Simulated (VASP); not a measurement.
# Hg in VASP: notebook

The runs below take Hg through electric field gradients, with PBE.

All numbers are computed with VASP 6.6.1; they aren't measurements. Logs are shortened: lines on timing, memory, paths and dates and some standing lists are left out, and cuts for length are marked.

## Step 1: The cell of the first run

The structure is orthorhombic, space group Fmmm (No. 69). The conventional cell has a = 3.892 Å, b = 5.394 Å, c = 5.614 Å, α = 90.00°, β = 90.00°, γ = 90.00°. Hg (site symmetry mmm) has 14 Hg at 3.33 to 3.89 Å within 4.4 Å.

## Step 2: Electric field gradients, PBE (xy shear strain of +4 %)

Contents of INCAR:

```
SYSTEM = Hg
  ALGO = Fast
  EDIFF = 1E-8
  ENCUT = 520
  GGA = PE
  ISIF = 2
  ISMEAR = -1
  LASPH = .True.
  LCHARG = .False.
  LEFG = .True.
  LREAL = .False.
  LWAVE = .False.
  NBANDS = 12
  NELM = 100
  PREC = Accurate
  SIGMA = 0.05
```

Contents of KPOINTS:

```
k-points
0
Gamma
  16 16 16
  0 0 0
```

Contents of POSCAR:

```
Hg
1.0
   -1.9069389105      1.9069389105      1.9458560311
    1.9069389105     -1.9069389105      1.9458560311
    1.9847731517      1.9847731517     -1.9458560311
Hg
1
Direct
    0.0000000000      0.0000000000      0.0000000000
```

Potentials or basis: VASP PAW PBE potentials, release 64 (Hg).

Started as:

```bash
cat potpaw_PBE.64/Hg/POTCAR > POTCAR
mpirun -np 1 vasp_std > vasp.out
```

OUTCAR:

```text
SYSTEM = Hg
   EDIFF = 1E-8
   ENCUT = 520
   GGA = PE
   ISIF = 2
   ISMEAR = -1
   LASPH = .True.
   LREAL = .False.
   NELM = 100
   PREC = Accurate

 ion  position               nearest neighbor table
   1  0.000  0.000  0.000-

  LATTYP: Found a face centered orthorhombic cell.
 ALAT       =     3.8917120622
 B/A-ratio  =     1.3859292911
 C/A-ratio  =     1.4424978336

  Lattice vectors:

 A1 = (   3.8917120622,   0.0778342412,   0.0000000000)
 A2 = (   1.9847731517,   1.9847731517,   1.9458560311)
 A3 = (   1.9069389105,  -1.9069389105,   1.9458560311)

Analysis of symmetry for initial positions (statically):
=====================================================================
 Subroutine PRICEL returns:
 Original cell was already a primitive cell.

 Routine SETGRP: Setting up the symmetry group for a
 face centered orthorhombic supercell.

 Subroutine GETGRP returns: Found  8 space group operations
 (whereof  8 operations were pure point group operations)
 out of a pool of  8 trial point group operations.

The static configuration has the point symmetry D_2h.

Analysis of symmetry for dynamics (positions and initial velocities):
=====================================================================
 Subroutine PRICEL returns:
 Original cell was already a primitive cell.

 Routine SETGRP: Setting up the symmetry group for a
 face centered orthorhombic supercell.

 Subroutine GETGRP returns: Found  8 space group operations
 (whereof  8 operations were pure point group operations)
 out of a pool of  8 trial point group operations.

The dynamic configuration has the point symmetry D_2h.

 Subroutine INISYM returns: Found  8 space group operations
 (whereof  8 operations are pure point group operations),
 and found     1 'primitive' translations

----------------------------------------------------------------------------------------

                                     Primitive cell

  volume of cell :      29.4590

  direct lattice vectors                    reciprocal lattice vectors
    -1.906938911  1.906938911  1.945856031    -0.005141183  0.257059141  0.256956317
     1.906938911 -1.906938911  1.945856031     0.257059141 -0.005141183  0.256956317
     1.984773152  1.984773152 -1.945856031     0.251917958  0.251917958  0.000000000

  length of vectors
     3.325535703  3.325535703  3.415406948     0.363500183  0.363500183  0.356265793

  position of ions in fractional coordinates (direct lattice)
     0.000000000  0.000000000  0.000000000

  ion indices of the primitive-cell ions
   primitive index   ion index
                 1           1

----------------------------------------------------------------------------------------

 KPOINTS: k-points

Automatic generation of k-mesh.
 Grid dimensions read from file:
 generate k-points for:   16   16   16

 Generating k-lattice:

  Cartesian coordinates                     Fractional coordinates (reciprocal lattice)
    -0.000321324  0.016066196  0.016059770     0.062500000 -0.000000000  0.000000000
     0.016066196 -0.000321324  0.016059770    -0.000000000  0.062500000  0.000000000
     0.015744872  0.015744872  0.000000000     0.000000000  0.000000000  0.062500000

  Length of vectors
     0.022718761  0.022718761  0.022266612

  Shift w.r.t. Gamma in fractional coordinates (k-lattice)
     0.000000000  0.000000000  0.000000000

 Subroutine IBZKPT returns following result:
 ===========================================

 Found    621 irreducible k-points:

 Following reciprocal coordinates:
            Coordinates               Weight
  0.000000  0.000000  0.000000      1.000000
  0.062500  0.000000  0.000000      8.000000
  0.125000  0.000000  0.000000      8.000000
  0.187500  0.000000  0.000000      8.000000
  0.250000  0.000000  0.000000      8.000000
  0.312500  0.000000 -0.000000      8.000000
[... 16 lines left out ...]
 -0.125000  0.062500 -0.000000      8.000000
 -0.062500  0.062500  0.000000      2.000000
 [... further k-points ...]
   k-points           NKPTS =    621   k-points in BZ     NKDIM =    621   number of bands    NBANDS=     12
   number of dos      NEDOS =    301   number of ions     NIONS =      1
   total plane-waves  NPLWV =  21952
   dimension x,y,z NGX =    28 NGY =   28 NGZ =   28
   dimension x,y,z NGXF=    56 NGYF=   56 NGZF=   56
   ions per type =               1
   NGX,Y,Z   is equivalent  to a cutoff of  14.00, 14.00, 13.63 a.u.
   NGXF,Y,Z  is equivalent  to a cutoff of  27.99, 27.99, 27.26 a.u.
 SYSTEM =  Hg
   PREC   = accura    normal or accurate (medium, high low for compatibility)
   ISTART =      0    job   : 0-new  1-cont  2-samecut
   ICHARG =      2    charge: 1-file 2-atom 10-const
   ISPIN  =      1    spin polarized calculation?
   LNONCOLLINEAR =      F non collinear calculations
   LSORBIT =      F    spin-orbit coupling
   LASPH  =      T    aspherical Exc in radial PAW
   ENCUT  =  520.0 eV  38.22 Ry    6.18 a.u.   6.18  6.18  6.35*2*pi/ulx,y,z
   NELM   =    100;   NELMIN=  2; NELMDL= -5     # of ELM steps
   EDIFF  = 0.1E-07   stopping-criterion for ELM
   LREAL  =      F    real-space projection
   EDIFFG = 0.1E-06   stopping-criterion for IOM
   NSW    =      0    number of steps for IOM
   IBRION =     -1    ionic relax: 0-MD 1-quasi-New 2-CG
   NFREE  =      0    steps in history (QN), initial steepest desc. (CG)
   ISIF   =      2    stress and relaxation
   ISYM   =      2    0-nonsym 1-usesym 2-fastsym
   POTIM  = 0.5000    time-step for ionic-motion
   TEBEG  =    0.0;   TEEND  =   0.0 temperature during run
   PSTRESS=    0.0 pullay stress
   NELECT =      12.0000    total number of electrons
   NUPDOWN=      -1.0000    fix difference up-down
   EMIN   =  10.00;   EMAX   =-10.00  energy-range for DOS
   EFERMI =   0.00;   METHOD = LEGACY
   ISMEAR =    -1;   SIGMA  =   0.05  broadening in eV -4-tet -1-fermi 0-gaus
   EFERMI_NEDOS =   21; number of points for ismear=-14 and -15
   IALGO  =     68    algorithm
   IMIX   =      4    mixing-type and parameters
     AMIX     =   0.40;   BMIX     =  1.00
     AMIX_MAG =   1.60;   BMIX_MAG =  1.00
  volume/ion in A,a.u.               =      29.46       198.80
  Fermi-wavevector in a.u.,A,eV,Ry     =   1.213563  2.293302 20.037791  1.472736
  Thomas-Fermi vector in A             =   2.349011
   LORBIT       =      0    0 simple, 1 ext, 2 COOP (PROOUT), +10 PAW based schemes
   GGA     = PE    functional components
   LHFCALC =     F    Hartree Fock is set to
   AEXX    =    0.0000 exact exchange contribution
   IVDW    =     0    specifies the selected vdW correction
   LEPSILON=     F    determine dielectric tensor
   LRPA    =     F    only Hartree local field effects (RPA)
 non-spin polarized calculation
 RMM-DIIS sequential band-by-band and
  energy-cutoff  :      520.00
  volume of cell :       29.46
 maximum number of plane-waves:       812
 NGX is ok and might be reduce to    28
   NGX = 13   NGY = 13   NGZ = 13

 number of electron      12.0000000 magnetization

 Free energy of the ion-electron system (eV)
  ---------------------------------------------------
  ext. energy  EPLUGINS =         0.00000000
  ---------------------------------------------------
  free energy    TOTEN  =        -0.18034375 eV

  energy without entropy =       -0.17837794  energy(sigma->0) =       -0.17936085

 E-fermi :   1.1513     XC(G=0):  -9.6633

 val. band max:        1.1397979974   @ k =  -0.4375   0.4375   0.3750
 cond. band min:       1.1755397640   @ k =   0.4375   0.0000   0.0625
 fundamental gap:      0.0357417666
 Fermi energy:         1.1513390210

 k-point     1 :       0.0000    0.0000    0.0000
  band No.  band energies     occupation
      1      -6.2186      2.00000
      2      -5.3687      2.00000
      3      -5.2937      2.00000
      4      -5.2160      2.00000
      5      -4.7123      2.00000
      6      -4.7070      2.00000
      7      14.1133      0.00000
      8      14.6927      0.00000
      9      14.9107      0.00000
     10      15.5282      0.00000
     11      15.6362      0.00000
     12      16.1298      0.00000

 k-point     2 :       0.0625    0.0000    0.0000
  band No.  band energies     occupation
      1      -6.1316      2.00000
      2      -5.3602      2.00000
      3      -5.2831      2.00000
      4      -5.2059      2.00000
      5      -4.7231      2.00000
      6      -4.7080      2.00000
      7      13.5573      0.00000
      8      14.0001      0.00000
      9      14.6221      0.00000
     10      15.2634      0.00000
     11      15.6004      0.00000
     12      15.9678      0.00000

 k-point     3 :       0.1250    0.0000    0.0000
  band No.  band energies     occupation
      1      -5.8930      2.00000
      2      -5.3520      2.00000
      3      -5.2543      2.00000
      4      -5.1391      2.00000
      5      -4.7510      2.00000
      6      -4.7080      2.00000
      7      11.6218      0.00000
      8      13.1552      0.00000
      9      13.9503      0.00000
     10      14.8476      0.00000
     11      15.6777      0.00000
     12      15.8738      0.00000
[... 286 lines left out ...]
 k-point    23 :      -0.1250    0.0625   -0.0000
  band No.  band energies     occupation
      1      -5.9518      2.00000
      2      -5.3232      2.00000
      3      -5.2447      2.00000
      4      -5.2135      2.00000
      5      -4.7495      2.00000
      6      -4.7126      2.00000
      7      12.5814      0.00000
      8      13.5337      0.00000
      9      13.7706      0.00000
     10      14.9887      0.00000
     11      15.4438      0.00000
     12      15.8423      0.00000

 k-point    24 :      -0.0625    0.0625    0.0000
  band No.  band energies     occupation
      1      -6.1242      2.00000
      2      -5.3316      2.00000
      3      -5.2869      2.00000
      4      -5.2284      2.00000
      5      -4.7235      2.00000
      6      -4.7137      2.00000
      7      14.0256      0.00000
      8      14.1939      0.00000
      9      14.3233      0.00000
     10      15.3084      0.00000
     11      15.4459      0.00000
     12      15.5718      0.00000

 [... further k-points ...]

------------------------ aborting loop because EDIFF is reached ----------------------------------------

  FORCE on cell =-STRESS in cart. coord.  units (eV):
  Direction    XX          YY          ZZ          XY          YZ          ZX
  --------------------------------------------------------------------------------------
  -------------------------------------------------------------------------------------
  Total        0.0085956      0.0085956      0.0250406     -0.0246180      0.0000000      0.0000000
  in kB        0.4674879      0.4674879      1.3618744     -1.3388876      0.0000000      0.0000000
  external PRESSURE =       0.7656167 kB  Pullay stress =       0.0000000 kB

 VOLUME and BASIS-vectors are now :
 -----------------------------------------------------------------------------
  energy-cutoff  :      520.00
  volume of cell :       29.46
      direct lattice vectors                 reciprocal lattice vectors
    -1.906938911  1.906938911  1.945856031    -0.005141183  0.257059141  0.256956317
     1.906938911 -1.906938911  1.945856031     0.257059141 -0.005141183  0.256956317
     1.984773152  1.984773152 -1.945856031     0.251917958  0.251917958  0.000000000

 POSITION                                       TOTAL-FORCE (eV/Angst)
 -----------------------------------------------------------------------------------
      0.00000      0.00000      0.00000        -0.000000      0.000000      0.000000
 -----------------------------------------------------------------------------------
    total drift:                               -0.000000     -0.000000     -0.000000

  FREE ENERGIE OF THE ION-ELECTRON SYSTEM (eV)
  ---------------------------------------------------
  free  energy   TOTEN  =        -0.1803437524 eV

  energy  without entropy=       -0.1783779442  energy(sigma->0) =       -0.17936085

 Electric field gradients (V/A^2)
---------------------------------------------------------------------
 ion       V_xx      V_yy      V_zz      V_xy      V_xz      V_yz
---------------------------------------------------------------------
   1       0.622     0.622    -1.243    17.524    -0.000    -0.000
---------------------------------------------------------------------

 Electric field gradients after diagonalization (V/A^2)
 (convention: |V_zz| > |V_xx| > |V_yy|)
----------------------------------------------------------------------
 ion       V_xx      V_yy      V_zz     asymmetry (V_yy - V_xx)/ V_zz
----------------------------------------------------------------------
   1     -16.902    -1.243    18.145       0.863
----------------------------------------------------------------------

           NMR quadrupolar parameters

 Cq : quadrupolar parameter    Cq=e*Q*V_zz/h
 eta: asymmetry parameters     (V_yy - V_xx)/ V_zz
 Q  : nuclear electric quadrupole moment in mb (millibarn)
----------------------------------------------------------------------
 ion       Cq(MHz)       eta       Q (mb)
----------------------------------------------------------------------
   1       0.044       0.863       1.000
----------------------------------------------------------------------
```

Wall time 90 s (1 thread of Intel Xeon 6975P-C (Granite Rapids), shared host); peak memory 0.33 GiB.

What came out:

```
Free energy                             : -0.1803 eV
Pressure                                : 0.1 GPa
Band gap on the k mesh                  : zero (bands 6 and 7 overlap by 2.37 eV)
Largest electric field gradient by atom : Hg +18.1 V/Å²
```

Stress tensor (GPa, compression positive):
```
 0.05 -0.13  0.00
-0.13  0.05  0.00
 0.00  0.00  0.14
```

Electric field gradients, principal values (V/Å²):
| atom | least | middle | greatest (by size) |
| --- | --- | --- | --- |
| 1 Hg | -1.243 | -16.902 | 18.145 |

Caveat: the cell differs from its parent crystal (xy shear strain of +4 %); without QUAD_EFG the Cq values of the log hold for a quadrupole moment of 1 mb, not for the nuclei; spin-orbit coupling is left out, which moves the levels of the heavy elements.

## Step 3: Electric field gradients, PBE (x and y stretched by -2 %, z held)

Contents of INCAR:

```
SYSTEM = Hg
PREC = Accurate ; ENCUT = 520
EDIFF = 1E-8 ; ISMEAR = -1
SIGMA = 0.05 ; LREAL = .FALSE.
LASPH = .TRUE. ; NELM = 100
ALGO = Fast ; ISIF = 2
LWAVE = .FALSE. ; LCHARG = .FALSE.
GGA = PE ; LEFG = .TRUE.
NBANDS = 12
```

Contents of KPOINTS:

```
Automatic mesh
0
G
  16 16 16
  0 0 0
```

Edit POSCAR of step 2 so:

```diff
@@ -4,3 +4,3 @@
     1.9069389105     -1.9069389105      1.9458560311
-    1.9847731517      1.9847731517     -1.9458560311
+    1.9069389105      1.9069389105     -1.9458560311
 Hg
```

Potentials or basis: VASP PAW PBE potentials, release 64 (Hg).

Started as:

```bash
cat potpaw_PBE.64/Hg/POTCAR > POTCAR
mpirun -np 1 vasp_std > vasp.out
```

OUTCAR:

```text
SYSTEM = Hg
   PREC = Accurate
   ENCUT = 520
   EDIFF = 1E-8
   ISMEAR = -1
   LREAL = .FALSE.
   LASPH = .TRUE.
   NELM = 100
   ISIF = 2
   GGA = PE

 ion  position               nearest neighbor table
   1  0.000  0.000  0.000-

  LATTYP: Found a body centered tetragonal cell.
 ALAT       =     3.8138778210
 C/A-ratio  =     1.0204081633

  Lattice vectors:

 A1 = (  -1.9069389105,   1.9069389105,   1.9458560311)
 A2 = (   1.9069389105,  -1.9069389105,   1.9458560311)
 A3 = (   1.9069389105,   1.9069389105,  -1.9458560311)

Analysis of symmetry for initial positions (statically):
[... 564 lines left out ...]
    total drift:                               -0.000000     -0.000000     -0.000000

  FREE ENERGIE OF THE ION-ELECTRON SYSTEM (eV)
  ---------------------------------------------------
  free  energy   TOTEN  =        -0.1785728395 eV

  energy  without entropy=       -0.1764851437  energy(sigma->0) =       -0.17752899

 Electric field gradients (V/A^2)
---------------------------------------------------------------------
 ion       V_xx      V_yy      V_zz      V_xy      V_xz      V_yz
---------------------------------------------------------------------
   1       1.713     1.713    -3.425    -0.000    -0.000    -0.000
---------------------------------------------------------------------

 Electric field gradients after diagonalization (V/A^2)
 (convention: |V_zz| > |V_xx| > |V_yy|)
----------------------------------------------------------------------
 ion       V_xx      V_yy      V_zz     asymmetry (V_yy - V_xx)/ V_zz
----------------------------------------------------------------------
   1       1.713     1.712    -3.425       0.000
----------------------------------------------------------------------

           NMR quadrupolar parameters

 Cq : quadrupolar parameter    Cq=e*Q*V_zz/h
 eta: asymmetry parameters     (V_yy - V_xx)/ V_zz
 Q  : nuclear electric quadrupole moment in mb (millibarn)
----------------------------------------------------------------------
 ion       Cq(MHz)       eta       Q (mb)
----------------------------------------------------------------------
   1      -0.008       0.000       1.000
----------------------------------------------------------------------
```

OSZICAR:

```text
N       E                     dE             d eps       ncg     rms          rms(c)
DAV:   1     0.723568774871E+02    0.72357E+02   -0.64132E+03  8824   0.935E+02
DAV:   2     0.111757931818E+01   -0.71239E+02   -0.66640E+02  9256   0.221E+02
DAV:   3    -0.192734645111E+00   -0.13103E+01   -0.13096E+01  9720   0.333E+01
DAV:   4    -0.194036781989E+00   -0.13021E-02   -0.13021E-02  9296   0.112E+00
DAV:   5    -0.194038798160E+00   -0.20162E-05   -0.20161E-05  9652   0.421E-02    0.200E+00
RMM:   6    -0.179023189428E+00    0.15016E-01   -0.27725E-02  8419   0.158E+00    0.160E+00
RMM:   7    -0.178377270738E+00    0.64592E-03   -0.39890E-03  8750   0.511E-01    0.767E-01
RMM:   8    -0.178546397726E+00   -0.16913E-03   -0.62875E-04  8690   0.335E-01    0.418E-02
RMM:   9    -0.178568087133E+00   -0.21689E-04   -0.60659E-05  9372   0.740E-02    0.254E-02
RMM:  10    -0.178573012368E+00   -0.49252E-05   -0.17459E-05  8913   0.534E-02    0.598E-03
RMM:  11    -0.178572790971E+00    0.22140E-06   -0.13192E-06  9616   0.111E-02    0.242E-03
RMM:  12    -0.178572825420E+00   -0.34450E-07   -0.87956E-08  9527   0.350E-03    0.191E-04
RMM:  13    -0.178572838347E+00   -0.12927E-07   -0.66681E-09  6432   0.861E-04    0.156E-04
RMM:  14    -0.178572839468E+00   -0.11210E-08   -0.25710E-10  3692   0.155E-04
   1 F= -.17857284E+00 E0= -.17752899E+00  d E =-.208770E-02
```

stdout:

```text
POSCAR found type information on POSCAR Hg
 POSCAR found :  1 types and       1 ions
 scaLAPACK will be used
 LDA part: xc-table for (Slater+PW92), standard interpolation
 POSCAR, INCAR and KPOINTS ok, starting setup
 FFT: planning ... GRIDC
 FFT: planning ... GRID_SOFT
 FFT: planning ... GRID
 WAVECAR not read
 entering main loop
ion   1
```

It took 52 s on 1 thread of Intel Xeon 6975P-C (Granite Rapids), shared host; peak memory 0.24 GiB.

Results:

```
Free energy                             : -0.1786 eV
Pressure                                : 0.4 GPa
Band gap on the k mesh                  : zero (bands 6 and 7 overlap by 2.64 eV)
Largest electric field gradient by atom : Hg -3.4 V/Å²
```

Levels at points of the mesh, in eV from the Fermi level:
| k point | band 4 | band 5 | band 6 | band 7 | band 8 | band 9 |
| --- | --- | --- | --- | --- | --- | --- |
| (0.00, 0.00, 0.00) | -6.49 | -5.92 | -5.87 | 13.89 | 14.04 | 14.04 |
| (0.50, 0.00, 0.00) | -5.87 | -5.45 | -1.60 | -0.63 | 8.67 | 9.72 |
| (0.50, 0.50, 0.00) | -5.86 | -5.44 | -1.49 | -0.56 | 8.37 | 9.38 |
| (0.50, 0.50, 0.50) | -5.55 | -5.55 | 2.02 | 3.57 | 3.97 | 3.97 |

Electric field gradients, principal values (V/Å²):
```tsv
atom	least	middle	greatest (by size)
1 Hg	1.712	1.713	-3.425
```

Caveat: the cell differs from its parent crystal (x and y stretched by -2 %, z held); without QUAD_EFG the Cq values of the log hold for a quadrupole moment of 1 mb, not for the nuclei; spin-orbit coupling is left out, which moves the levels of the heavy elements.
